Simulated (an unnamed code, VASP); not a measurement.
**Co3O4: VASP beside the unnamed code**

File INCAR:

```
PREC     = Accurate       # precision mode
ENCUT    = 700            # plane-wave cutoff, eV
EDIFF    = 1E-6           # SCF threshold, eV
ISMEAR   = -1             # smearing method
SIGMA    = 0.05           # smearing width, eV
LREAL    = F              # projectors in reciprocal space
LASPH    = T              # aspherical terms in the spheres
NELM     = 200            # most SCF steps
ALGO     = Normal         # electronic algorithm
ISIF     = 2              # what is computed and relaxed
LWAVE    = F              # write WAVECAR
LCHARG   = T              # write CHGCAR
ISPIN    = 2              # spin polarisation
MAGMOM   = 2.59 2.59 0.08 0.08 0.08 0.08 0.04 0.04 0.04 0.04 0.04 0.04 0.04 0.04 # initial moments
LORBIT   = 11             # projections on sites
LMAXMIX  = 4              # l up to which the mixer works
LDAU     = T              # DFT+U
LDAUTYPE = 2            
LDAUL    = 2 -1           # shell
LDAUU    = 2.9 0          # U, eV
LDAUJ    = 0 0          
LDAUPRINT= 1            
GGA      = PS             # functional
LELF     = T              # ELF
LVHAR    = T            
NBANDS   = 92             # bands
GGA_COMPAT= F
```

KPOINTS

```
Automatic mesh
0
Gamma
  3 3 3
```

Contents of POSCAR:

```
Co3O4
1.0
    0.0000000000      4.0589000000      4.0589000000
    4.0589000000      0.0000000000      4.0589000000
    4.0589000000      4.0589000000      0.0000000000
Co O
6 8
Direct
    0.7500000000      0.7500000000      0.7500000000
    0.5000000000      0.5000000000      0.5000000000
    0.1250000000      0.1250000000      0.1250000000
    0.6250000000      0.1250000000      0.1250000000
    0.1250000000      0.1250000000      0.6250000000
    0.1250000000      0.6250000000      0.1250000000
    0.8875000000      0.8875000000      0.8875000000
    0.9125000000      0.3625000000      0.3625000000
    0.8875000000      0.8875000000      0.3375000000
    0.3625000000      0.9125000000      0.3625000000
    0.3375000000      0.8875000000      0.8875000000
    0.3625000000      0.3625000000      0.3625000000
    0.8875000000      0.3375000000      0.8875000000
    0.3625000000      0.3625000000      0.9125000000
```

Input for the unnamed code:

```yaml
crystal:
  lattice:
    - [0.0, 4.0589, 4.0589]
    - [4.0589, 0.0, 4.0589]
    - [4.0589, 4.0589, 0.0]
  atoms:
    - { symbol: Co, position: [0.75, 0.75, 0.75] }
    - { symbol: Co, position: [0.5, 0.5, 0.5] }
    - { symbol: Co, position: [0.125, 0.125, 0.125] }
    - { symbol: Co, position: [0.625, 0.125, 0.125] }
    - { symbol: Co, position: [0.125, 0.125, 0.625] }
    - { symbol: Co, position: [0.125, 0.625, 0.125] }
    - { symbol: O, position: [0.8875, 0.8875, 0.8875] }
    - { symbol: O, position: [0.9125, 0.3625, 0.3625] }
    - { symbol: O, position: [0.8875, 0.8875, 0.3375] }
    - { symbol: O, position: [0.3625, 0.9125, 0.3625] }
    - { symbol: O, position: [0.3375, 0.8875, 0.8875] }
    - { symbol: O, position: [0.3625, 0.3625, 0.3625] }
    - { symbol: O, position: [0.8875, 0.3375, 0.8875] }
    - { symbol: O, position: [0.3625, 0.3625, 0.9125] }
hamiltonian:
  xc: pbesol
  pseudopotentials: { kind: paw }
  hubbard: { sites: [{ species: Co, l: d, u_eff: 2.9 }] }
basis:
  ecutwfc: 420
kpoints:
  mp_grid: { grid: [3, 3, 3] }
scf:
  occupations: { method: fermi_dirac, width: 0.05 }
  lower_state_search: "off"
output:
  forces: true
  stress: true
magnetization:
  spin_polarized: true
```

Alike in both runs: task single point; functional PBEsol; k mesh 3 × 3 × 3; occupations fermi-dirac, width 0.05 eV; collinear spin; Hubbard terms Co d U = 2.9 eV.

```csv
,VASP,unnamed code
version,VASP 6.6.1,unnamed code
potentials or method,"VASP PAW PBE potentials, release 64 (Co_sv, O)","PAW, plane waves, scalar-relativistic"
plane-wave cutoff (eV),700,420
valence electrons in the cell,150,150
```

|  | VASP | unnamed code | unnamed code less VASP |
| --- | --- | --- | --- |
| pressure (GPa) | -8.5 | -7.4 | +1.11 |
| rms of the force components (eV/Å) | 0.256 | 0.284 | +0.0284 |
| net moment per atom (μB) | 0.43 | 0.43 | 0.000 |
| size of the moment on the site where the two differ most (μB) | 2.52 | 2.35 | -0.167 |

VASP's potentials were made for PBE, not for PBEsol. Site moments also hang on the region over which each program counts them. The programs project onto different local orbitals, so the same U acts differently, and such runs can settle in different states. Atom by atom the forces differ by 0.028 eV/Å (rms over components). The unnamed code's warnings: no starting moments.

The k mesh is coarse, so the values compare programs but aren't converged.

Time and hardware:

|  | VASP | unnamed code |
| --- | --- | --- |
| wall time | not given | 8.8 s |
| run on | 1 core | 4 threads |
| processor | Intel Xeon Platinum 8259CL (Skylake/Cascade Lake) | Arm Neoverse V2 |
| launch command | `mpirun -np 1 vasp_std > vasp.out` | `dft run input.yaml --threads 4 --pin off --max-ram 9216MiB --backend cpu --events-out ev --progress --plain --runs-dir out` |

Each run was timed once on a host shared with other jobs, which can slow it. A run may also have computed things that aren't shown. The unnamed code was a development build.
